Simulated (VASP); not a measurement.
# Cd (P6_3/mmc) in VASP: further runs

Cd is run at these levels: PBE; tasks: electric field gradients.

All numbers are computed with VASP 6.6.1; they aren't measurements. Logs are shortened: lines on timing, memory, paths and dates and some standing lists are left out, and cuts for length are marked.

### Step 1. The cell of the first run

It takes space group P6_3/mmc (No. 194, hexagonal). The conventional cell has a = 3.037 Å, b = 3.037 Å, c = 5.728 Å, α = 90.00°, β = 90.00°, γ = 120.00°. Cd (site symmetry -6m2) has 12 Cd at 3.04 to 3.36 Å within 4.0 Å.

### Step 2. Electric field gradients, PBE (22.88 Å³/atom)

INCAR

```
SYSTEM = Cd
PREC = Accurate
ENCUT = 520
EDIFF = 1E-8
ISMEAR = -1
SIGMA = 0.05
LREAL = .FALSE.
LASPH = .TRUE.
NELM = 80
ALGO = Normal
ISIF = 2
LWAVE = .FALSE.
LCHARG = .FALSE.
GGA = PE
LEFG = .TRUE.
NBANDS = 19
```

KPOINTS

```
Automatic mesh
0
G
  14 14 7
  0 0 0
```

POSCAR

```
Cd
1.0
    3.0372966056      0.0000000000      0.0000000000
   -1.5186483028      2.6303760192      0.0000000000
    0.0000000000      0.0000000000      5.7278279719
Cd
2
Direct
    0.3333333333      0.6666666667      0.2500000000
    0.6666666667      0.3333333333      0.7500000000
```

Potentials or basis: VASP PAW PBE potentials, release 64 (Cd).

On the command line:

```bash
> cat potpaw_PBE.64/Cd/POTCAR > POTCAR
> mpirun -np 1 vasp_std > vasp.out
```

OUTCAR:

```text
SYSTEM = Cd
   PREC = Accurate
   ENCUT = 520
   EDIFF = 1E-8
   ISMEAR = -1
   LREAL = .FALSE.
   LASPH = .TRUE.
   NELM = 80
   ISIF = 2
   GGA = PE

 ion  position               nearest neighbor table
   1  0.333  0.667  0.250-   2 3.36   2 3.36   2 3.36   2 3.36   2 3.36   2 3.36
   2  0.667  0.333  0.750-   1 3.36   1 3.36   1 3.36   1 3.36   1 3.36   1 3.36

  LATTYP: Found a hexagonal cell.
 ALAT       =     3.0372966056
 C/A-ratio  =     1.8858309595

  Lattice vectors:

 A1 = (   3.0372966056,   0.0000000000,   0.0000000000)
 A2 = (  -1.5186483028,   2.6303760192,   0.0000000000)
 A3 = (   0.0000000000,   0.0000000000,   5.7278279719)

Analysis of symmetry for initial positions (statically):
=====================================================================
 Subroutine PRICEL returns:
 Original cell was already a primitive cell.

 Routine SETGRP: Setting up the symmetry group for a
 hexagonal supercell.

 Subroutine GETGRP returns: Found 24 space group operations
 (whereof 12 operations were pure point group operations)
 out of a pool of 24 trial point group operations.

The static configuration has the point symmetry D_3d.
 The point group associated with its full space group is D_6h.

Analysis of symmetry for dynamics (positions and initial velocities):
=====================================================================
 Subroutine PRICEL returns:
 Original cell was already a primitive cell.

 Routine SETGRP: Setting up the symmetry group for a
 hexagonal supercell.

 Subroutine GETGRP returns: Found 24 space group operations
 (whereof 12 operations were pure point group operations)
 out of a pool of 24 trial point group operations.

The dynamic configuration has the point symmetry D_3d.
 The point group associated with its full space group is D_6h.

 Subroutine INISYM returns: Found 24 space group operations
 (whereof 12 operations are pure point group operations),
 and found     1 'primitive' translations

----------------------------------------------------------------------------------------

                                     Primitive cell

  volume of cell :      45.7609

  direct lattice vectors                    reciprocal lattice vectors
     3.037296606  0.000000000  0.000000000     0.329240153  0.190086891  0.000000000
    -1.518648303  2.630376019  0.000000000     0.000000000  0.380173782  0.000000000
     0.000000000  0.000000000  5.727827972     0.000000000  0.000000000  0.174586249

  length of vectors
     3.037296606  3.037296606  5.727827972     0.380173782  0.380173782  0.174586249

  position of ions in fractional coordinates (direct lattice)
     0.333333333  0.666666667  0.250000000
     0.666666667  0.333333333  0.750000000

  ion indices of the primitive-cell ions
   primitive index   ion index
                 1           1
                 2           2

----------------------------------------------------------------------------------------

 KPOINTS: Automatic mesh

Automatic generation of k-mesh.
 Grid dimensions read from file:
 generate k-points for:   14   14    7

 Generating k-lattice:

  Cartesian coordinates                     Fractional coordinates (reciprocal lattice)
     0.023517154  0.013577635  0.000000000     0.071428571  0.000000000  0.000000000
     0.000000000  0.027155270  0.000000000     0.000000000  0.071428571  0.000000000
     0.000000000  0.000000000  0.024940893     0.000000000  0.000000000  0.142857143

  Length of vectors
     0.027155270  0.027155270  0.024940893

  Shift w.r.t. Gamma in fractional coordinates (k-lattice)
     0.000000000  0.000000000  0.000000000

 Subroutine IBZKPT returns following result:
 ===========================================

 Found     96 irreducible k-points:

 Following reciprocal coordinates:
            Coordinates               Weight
  0.000000  0.000000  0.000000      1.000000
  0.071429  0.000000  0.000000      6.000000
  0.142857  0.000000  0.000000      6.000000
  0.214286  0.000000  0.000000      6.000000
  0.285714 -0.000000  0.000000      6.000000
  0.357143 -0.000000  0.000000      6.000000
[... 16 lines left out ...]
  0.285714  0.285714  0.000000      6.000000
  0.357143  0.285714  0.000000      6.000000
 [... further k-points ...]
   k-points           NKPTS =     96   k-points in BZ     NKDIM =     96   number of bands    NBANDS=     19
   number of dos      NEDOS =    301   number of ions     NIONS =      2
   total plane-waves  NPLWV =  27648
   dimension x,y,z NGX =    24 NGY =   24 NGZ =   48
   dimension x,y,z NGXF=    48 NGYF=   48 NGZF=   96
   ions per type =               2
   NGX,Y,Z   is equivalent  to a cutoff of  13.14, 13.14, 13.93 a.u.
   NGXF,Y,Z  is equivalent  to a cutoff of  26.27, 26.27, 27.86 a.u.
 SYSTEM =  Cd
   PREC   = accura    normal or accurate (medium, high low for compatibility)
   ISTART =      0    job   : 0-new  1-cont  2-samecut
   ICHARG =      2    charge: 1-file 2-atom 10-const
   ISPIN  =      1    spin polarized calculation?
   LNONCOLLINEAR =      F non collinear calculations
   LSORBIT =      F    spin-orbit coupling
   LASPH  =      T    aspherical Exc in radial PAW
   ENCUT  =  520.0 eV  38.22 Ry    6.18 a.u.   5.65  5.65 10.65*2*pi/ulx,y,z
   NELM   =     80;   NELMIN=  2; NELMDL= -5     # of ELM steps
   EDIFF  = 0.1E-07   stopping-criterion for ELM
   LREAL  =      F    real-space projection
   EDIFFG = 0.1E-06   stopping-criterion for IOM
   NSW    =      0    number of steps for IOM
   IBRION =     -1    ionic relax: 0-MD 1-quasi-New 2-CG
   NFREE  =      0    steps in history (QN), initial steepest desc. (CG)
   ISIF   =      2    stress and relaxation
   ISYM   =      2    0-nonsym 1-usesym 2-fastsym
   POTIM  = 0.5000    time-step for ionic-motion
   TEBEG  =    0.0;   TEEND  =   0.0 temperature during run
   PSTRESS=    0.0 pullay stress
   NELECT =      24.0000    total number of electrons
   NUPDOWN=      -1.0000    fix difference up-down
   EMIN   =  10.00;   EMAX   =-10.00  energy-range for DOS
   EFERMI =   0.00;   METHOD = LEGACY
   ISMEAR =    -1;   SIGMA  =   0.05  broadening in eV -4-tet -1-fermi 0-gaus
   EFERMI_NEDOS =   21; number of points for ismear=-14 and -15
   IALGO  =     38    algorithm
   IMIX   =      4    mixing-type and parameters
     AMIX     =   0.40;   BMIX     =  1.00
     AMIX_MAG =   1.60;   BMIX_MAG =  1.00
  volume/ion in A,a.u.               =      22.88       154.41
  Fermi-wavevector in a.u.,A,eV,Ry     =   1.320222  2.494857 23.714760  1.742986
  Thomas-Fermi vector in A             =   2.450064
   LORBIT       =      0    0 simple, 1 ext, 2 COOP (PROOUT), +10 PAW based schemes
   GGA     = PE    functional components
   LHFCALC =     F    Hartree Fock is set to
   AEXX    =    0.0000 exact exchange contribution
   IVDW    =     0    specifies the selected vdW correction
   LEPSILON=     F    determine dielectric tensor
   LRPA    =     F    only Hartree local field effects (RPA)
 non-spin polarized calculation
  energy-cutoff  :      520.00
  volume of cell :       45.76
 maximum number of plane-waves:      1251
 NGX is ok and might be reduce to    24
   NGX = 11   NGY = 11   NGZ = 21

 number of electron      23.9999996 magnetization

 Free energy of the ion-electron system (eV)
  ---------------------------------------------------
  ext. energy  EPLUGINS =         0.00000000
  ---------------------------------------------------
  free energy    TOTEN  =        -1.48763699 eV

  energy without entropy =       -1.48105780  energy(sigma->0) =       -1.48434739

 E-fermi :   2.6080     XC(G=0): -10.7267

 val. band max:        2.5550512798   @ k =   0.3571   0.0714   0.0000
 cond. band min:       2.6129042561   @ k =   0.5000   0.0000   0.4286
 fundamental gap:      0.0578529763
 Fermi energy:         2.6079579503

 k-point     1 :       0.0000    0.0000    0.0000
  band No.  band energies     occupation
      1      -7.0828      2.00000
      2      -6.8544      2.00000
      3      -6.5455      2.00000
      4      -6.5455      2.00000
      5      -6.5012      2.00000
      6      -6.5012      2.00000
[... 11 lines left out ...]
     18      16.8800      0.00000
     19      17.9608      0.00000
[... 485 lines left out ...]
 k-point    24 :       0.3571    0.2857    0.0000
  band No.  band energies     occupation
      1      -6.7961      2.00000
      2      -6.6182      2.00000
      3      -6.5044      2.00000
      4      -6.4789      2.00000
      5      -6.4598      2.00000
      6      -6.3289      2.00000
[... 11 lines left out ...]
     18       8.2247      0.00000
     19      10.3759      0.00000

 [... further k-points ...]

------------------------ aborting loop because EDIFF is reached ----------------------------------------

  FORCE on cell =-STRESS in cart. coord.  units (eV):
  Direction    XX          YY          ZZ          XY          YZ          ZX
  --------------------------------------------------------------------------------------
  -------------------------------------------------------------------------------------
  Total        0.0925853      0.0925853      0.0196270      0.0000000      0.0000000      0.0000000
  in kB        3.2415877      3.2415877      0.6871791      0.0000000      0.0000000      0.0000000
  external PRESSURE =       2.3901181 kB  Pullay stress =       0.0000000 kB

 VOLUME and BASIS-vectors are now :
 -----------------------------------------------------------------------------
  energy-cutoff  :      520.00
  volume of cell :       45.76
      direct lattice vectors                 reciprocal lattice vectors
     3.037296606  0.000000000  0.000000000     0.329240153  0.190086891  0.000000000
    -1.518648303  2.630376019  0.000000000     0.000000000  0.380173782  0.000000000
     0.000000000  0.000000000  5.727827972     0.000000000  0.000000000  0.174586249

 POSITION                                       TOTAL-FORCE (eV/Angst)
 -----------------------------------------------------------------------------------
     -0.00000      1.75358      1.43196         0.000000     -0.000000      0.000000
      1.51865      0.87679      4.29587        -0.000000      0.000000     -0.000000
 -----------------------------------------------------------------------------------
    total drift:                               -0.000000      0.000000      0.000000

  FREE ENERGIE OF THE ION-ELECTRON SYSTEM (eV)
  ---------------------------------------------------
  free  energy   TOTEN  =        -1.4876369931 eV

  energy  without entropy=       -1.4810577954  energy(sigma->0) =       -1.48434739

 Electric field gradients (V/A^2)
---------------------------------------------------------------------
 ion       V_xx      V_yy      V_zz      V_xy      V_xz      V_yz
---------------------------------------------------------------------
   1     -36.348   -36.348    72.695    -0.000     0.000    -0.000
   2     -36.348   -36.348    72.695    -0.000    -0.000     0.000
---------------------------------------------------------------------

 Electric field gradients after diagonalization (V/A^2)
 (convention: |V_zz| > |V_xx| > |V_yy|)
----------------------------------------------------------------------
 ion       V_xx      V_yy      V_zz     asymmetry (V_yy - V_xx)/ V_zz
----------------------------------------------------------------------
   1     -36.348   -36.347    72.695       0.000
   2     -36.348   -36.347    72.695       0.000
----------------------------------------------------------------------

           NMR quadrupolar parameters

 Cq : quadrupolar parameter    Cq=e*Q*V_zz/h
 eta: asymmetry parameters     (V_yy - V_xx)/ V_zz
 Q  : nuclear electric quadrupole moment in mb (millibarn)
----------------------------------------------------------------------
 ion       Cq(MHz)       eta       Q (mb)
----------------------------------------------------------------------
   1       0.176       0.000       1.000
   2       0.176       0.000       1.000
----------------------------------------------------------------------
```

Run time: 97 s. Hardware: 1 thread of Intel Xeon 8259CL, shared host; peak memory 0.21 GiB.

What came out:

```yaml
Free_energy: -1.4876 eV
Pressure: 0.2 GPa
Band_gap_on_the_k_mesh: zero (bands 12 and 13 overlap by 4.05 eV)
Largest_electric_field_gradient_by_atom: Cd +72.7 V/Å²
```

Stress tensor (GPa, compression positive):
```
0.32 0.00 0.00
0.00 0.32 0.00
0.00 0.00 0.07
```

Levels at points of the mesh, in eV from the Fermi level:
```csv
k point,band 10,band 11,band 12,band 13,band 14,band 15
"(0.00, 0.00, 0.00)",-8.47,-8.47,-3.10,-2.82,10.18,14.17
"(0.50, 0.00, 0.00)",-8.21,-2.22,-1.86,1.84,2.83,2.95
```

Electric field gradients, principal values (V/Å²):
| atom | least | middle | greatest (by size) |
| --- | --- | --- | --- |
| 1 Cd | -36.347 | -36.348 | 72.695 |
| 2 Cd | -36.347 | -36.348 | 72.695 |

Caveat: without QUAD_EFG the Cq values of the log hold for a quadrupole moment of 1 mb, not for the nuclei.

### Step 3. Electric field gradients, PBE (22.88 Å³/atom)

INCAR

```
ALGO     = Normal         # electronic algorithm
EDIFF    = 1E-8           # SCF threshold, eV
ENCUT    = 520            # plane-wave cutoff, eV
GGA      = PE             # functional
ISIF     = 2              # what is computed and relaxed
ISMEAR   = -1             # smearing method
LASPH    = True           # aspherical terms in the spheres
LCHARG   = False          # write CHGCAR
LEFG     = True         
LREAL    = False          # projectors in reciprocal space
LWAVE    = False          # write WAVECAR
NBANDS   = 19             # bands
NELM     = 100            # most SCF steps
PREC     = Accurate       # precision mode
SIGMA    = 0.05           # smearing width, eV
```

KPOINTS

```
k-points
0
Gamma
  14 14 7
```

POSCAR is that of step 2.

Potentials or basis: VASP PAW PBE potentials, release 64 (Cd).

On the command line:

```bash
> cat potpaw_PBE.64/Cd/POTCAR > POTCAR
> mpirun -np 1 vasp_std > vasp.out
```

OUTCAR:

```text
EDIFF = 1E-8
   ENCUT = 520
   GGA = PE
   ISIF = 2
   ISMEAR = -1
   LASPH = True
   LREAL = False
   NELM = 100
   PREC = Accurate

 ion  position               nearest neighbor table
   1  0.333  0.667  0.250-   2 3.36   2 3.36   2 3.36   2 3.36   2 3.36   2 3.36
   2  0.667  0.333  0.750-   1 3.36   1 3.36   1 3.36   1 3.36   1 3.36   1 3.36

  LATTYP: Found a hexagonal cell.
 ALAT       =     3.0372966056
 C/A-ratio  =     1.8858309595

  Lattice vectors:

 A1 = (   3.0372966056,   0.0000000000,   0.0000000000)
[... 743 lines left out ...]
  ---------------------------------------------------
  free  energy   TOTEN  =        -1.4876369931 eV

  energy  without entropy=       -1.4810577954  energy(sigma->0) =       -1.48434739

 Electric field gradients (V/A^2)
---------------------------------------------------------------------
 ion       V_xx      V_yy      V_zz      V_xy      V_xz      V_yz
---------------------------------------------------------------------
   1     -36.348   -36.348    72.695    -0.000     0.000    -0.000
   2     -36.348   -36.348    72.695    -0.000    -0.000     0.000
---------------------------------------------------------------------

 Electric field gradients after diagonalization (V/A^2)
 (convention: |V_zz| > |V_xx| > |V_yy|)
----------------------------------------------------------------------
 ion       V_xx      V_yy      V_zz     asymmetry (V_yy - V_xx)/ V_zz
----------------------------------------------------------------------
   1     -36.348   -36.347    72.695       0.000
   2     -36.348   -36.347    72.695       0.000
----------------------------------------------------------------------

           NMR quadrupolar parameters

 Cq : quadrupolar parameter    Cq=e*Q*V_zz/h
 eta: asymmetry parameters     (V_yy - V_xx)/ V_zz
 Q  : nuclear electric quadrupole moment in mb (millibarn)
----------------------------------------------------------------------
 ion       Cq(MHz)       eta       Q (mb)
----------------------------------------------------------------------
   1       0.176       0.000       1.000
   2       0.176       0.000       1.000
----------------------------------------------------------------------
```

OSZICAR:

```text
N       E                     dE             d eps       ncg     rms          rms(c)
DAV:   1     0.175007981549E+03    0.17501E+03   -0.12970E+04  3648   0.126E+03
DAV:   2     0.252979168483E+01   -0.17248E+03   -0.16607E+03  3777   0.330E+02
DAV:   3    -0.156757341534E+01   -0.40974E+01   -0.40892E+01  4187   0.582E+01
DAV:   4    -0.157460566560E+01   -0.70323E-02   -0.70318E-02  4003   0.228E+00
DAV:   5    -0.157462829965E+01   -0.22634E-04   -0.22634E-04  4047   0.125E-01    0.388E+00
DAV:   6    -0.148983162113E+01    0.84797E-01   -0.22014E-01  4027   0.545E+00    0.319E+00
DAV:   7    -0.148687403486E+01    0.29576E-02   -0.22935E-02  4051   0.138E+00    0.160E+00
DAV:   8    -0.148754590171E+01   -0.67187E-03   -0.32169E-03  3930   0.673E-01    0.852E-02
DAV:   9    -0.148759903471E+01   -0.53133E-04   -0.26618E-05  4163   0.513E-02    0.325E-02
DAV:  10    -0.148763725903E+01   -0.38224E-04   -0.34278E-05  3909   0.569E-02    0.291E-03
DAV:  11    -0.148763716060E+01    0.98434E-07   -0.28244E-08  3571   0.148E-03    0.144E-03
DAV:  12    -0.148763698409E+01    0.17651E-06   -0.20921E-08  3238   0.114E-03    0.116E-04
DAV:  13    -0.148763699305E+01   -0.89685E-08   -0.41690E-10  2114   0.235E-04
   1 F= -.14876370E+01 E0= -.14843474E+01  d E =-.657920E-02
```

stdout:

```text
POSCAR found type information on POSCAR Cd
 POSCAR found :  1 types and       2 ions
 scaLAPACK will be used
 LDA part: xc-table for (Slater+PW92), standard interpolation
 POSCAR, INCAR and KPOINTS ok, starting setup
 FFT: planning ... GRIDC
 FFT: planning ... GRID_SOFT
 FFT: planning ... GRID
 WAVECAR not read
 entering main loop
ion   1

ion   2
```

It took 1.7 min on 1 thread of Intel Xeon 8259CL, shared host; peak memory 0.21 GiB.

Results:

```yaml
Free_energy: -1.4876 eV
Pressure: 0.2 GPa
Band_gap_on_the_k_mesh: zero (bands 12 and 13 overlap by 4.05 eV)
Largest_electric_field_gradient_by_atom: Cd +72.7 V/Å²
```

Electric field gradients, principal values (V/Å²):
```csv
atom,least,middle,greatest (by size)
1 Cd,-36.347,-36.348,72.695
2 Cd,-36.347,-36.348,72.695
```

Caveat: without QUAD_EFG the Cq values of the log hold for a quadrupole moment of 1 mb, not for the nuclei.

The gap in the log of VASP goes by the Fermi energy; the results here count the filled bands.